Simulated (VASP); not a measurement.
A run of VASP 6.6.1:

The input POSCAR:

```
YbSi2
1.0
    3.7801796200      0.0000000000      0.0000000000
   -1.8900898100      3.2737315800      0.0000000000
    0.0000000000      0.0000000000      4.0930350800
Yb Si
1 2
Direct
    0.0000000000      0.0000000000      0.0000000000
    0.3333333333      0.6666666667      0.5000000000
    0.6666666667      0.3333333333      0.5000000000
```

Contents of INCAR.step1:

```
SYSTEM = YbSi2
  ALGO = Normal
  EDIFF = 1E-5
  ENCUT = 800
  GGA = PE
  GGA_COMPAT = .False.
  ISMEAR = 0
  LASPH = .True.
  LCHARG = .False.
  LMAXMIX = 6
  LREAL = .False.
  LWAVE = .True.
  NBANDS = 23
  NELM = 200
  PREC = Accurate
  SIGMA = 0.1
```

The input INCAR.step2:

```
SYSTEM = YbSi2
  ALGO = Normal
  EDIFF = 1E-6
  ENCUT = 800
  GGA_COMPAT = .False.
  ISIF = 2
  ISMEAR = 0
  ISTART = 1
  LASPH = .True.
  LCHARG = .True.
  LELF = .True.
  LMAXMIX = 6
  LMIXTAU = .True.
  LREAL = .False.
  LVHAR = .True.
  LWAVE = .False.
  METAGGA = R2SCAN
  NBANDS = 23
  NELM = 200
  PREC = Accurate
  SIGMA = 0.1
```

File KPOINTS:

```
k-points
0
Gamma
  6 6 4
  0 0 0
```

Potentials or basis: VASP PAW PBE potentials, release 64 (Yb, Si).

Run with:

```bash
$ cat potpaw_PBE.64/Yb/POTCAR potpaw_PBE.64/Si/POTCAR > POTCAR
$ cp INCAR.step1 INCAR
$ mpirun -np 1 vasp_std > vasp.out
$ cp INCAR.step2 INCAR
$ mpirun -np 1 vasp_std > vasp.out
```

Hardware: 1 thread of Intel Xeon 8481C, with other jobs on the host.

**Question.** Estimate the wall time of this run.

**Answer.** Wall time 6.4 min on 1 thread of Intel Xeon 8481C (shared host), peak memory 0.27 GiB. Counts: k points 21.
